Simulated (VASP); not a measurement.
# AcAs: relaxation of shape and atoms at fixed volume with PBEsol

The system is AcAs.

```xyz
4
Lattice="4.4220 0.0000 0.0000 -2.2110 3.8296 0.0000 0.0000 0.0000 7.7549" Properties=species:S:1:pos:R:3 pbc="T T T"
Ac    0.0000    0.0000    0.0000
Ac    0.0000    0.0000    3.8775
As    0.0000    2.5530    1.9387
As    2.2110    1.2765    5.8162
```

```json
{"Program": "VASP 6.6.1", "Task": "relaxation of shape and atoms at fixed volume", "Functional": "PBEsol", "Potentials or basis": "VASP PAW PBE potentials, release 64 (Ac, As)", "Cutoff": "600 eV", "k mesh": "8 × 8 × 4", "Occupations": "gaussian, width 0.05 eV", "Spin": "no spin polarisation", "Dipole correction": "no", "Further INCAR settings": "ALGO = Normal; EDIFF = 1e-06; IBRION = 2; EDIFFG = -0.01; NSW = 60; ISIF = 4"}
```

The energy gained by relaxing is 0.1 meV/atom and the ionic steps are 2. The pressure after relaxing is 0.0 GPa and the band gap on the k mesh is zero (bands 16 and 17 overlap by 0.03 eV).

Step by step:
```
step  energy change (eV)  largest force (eV/Å)  pressure (GPa)  volume (Å³)
   1              0.0000                0.0000            0.05       131.32
   2             -0.0005                0.0000            0.03       131.32
```

Final structure:
```
Ac As
1.0
     4.41588    0.00000    0.00000
    -2.20794    3.82426    0.00000
     0.00000    0.00000    7.77643
Ac As
2 2
Direct
  0.00000 0.00000 0.00000
  0.00000 0.00000 0.50000
  0.33333 0.66667 0.25000
  0.66667 0.33333 0.75000
```

Levels at points of the mesh, in eV from the Fermi level:
```tsv
k point	band 12	band 13	band 14	band 15	band 16	band 17	band 18	band 19	band 20
(0.00, 0.00, 0.00)	-1.50	-1.50	-0.21	-0.01	0.04	0.04	2.01	2.02	2.15
(0.50, 0.00, 0.00)	-2.27	-1.68	-0.96	-0.51	-0.17	0.01	1.96	3.81	4.35
(0.00, 0.00, 0.50)	-2.25	-0.91	-0.91	-0.91	-0.91	1.75	1.75	2.65	2.65
(0.50, 0.00, 0.50)	-2.41	-1.26	-1.26	-1.02	-1.02	1.32	1.32	3.36	3.36
```

It took 2.2 min on 1 thread of Intel(R) Xeon(R) Platinum 8259CL CPU @ 2.50GHz (Skylake/Cascade Lake) (shared host), peak memory 0.35 GiB.

Caveat: the PAW data sets were made with another functional, which shifts forces and pressure a little; spin-orbit coupling is left out, which moves the levels of the heavy elements.
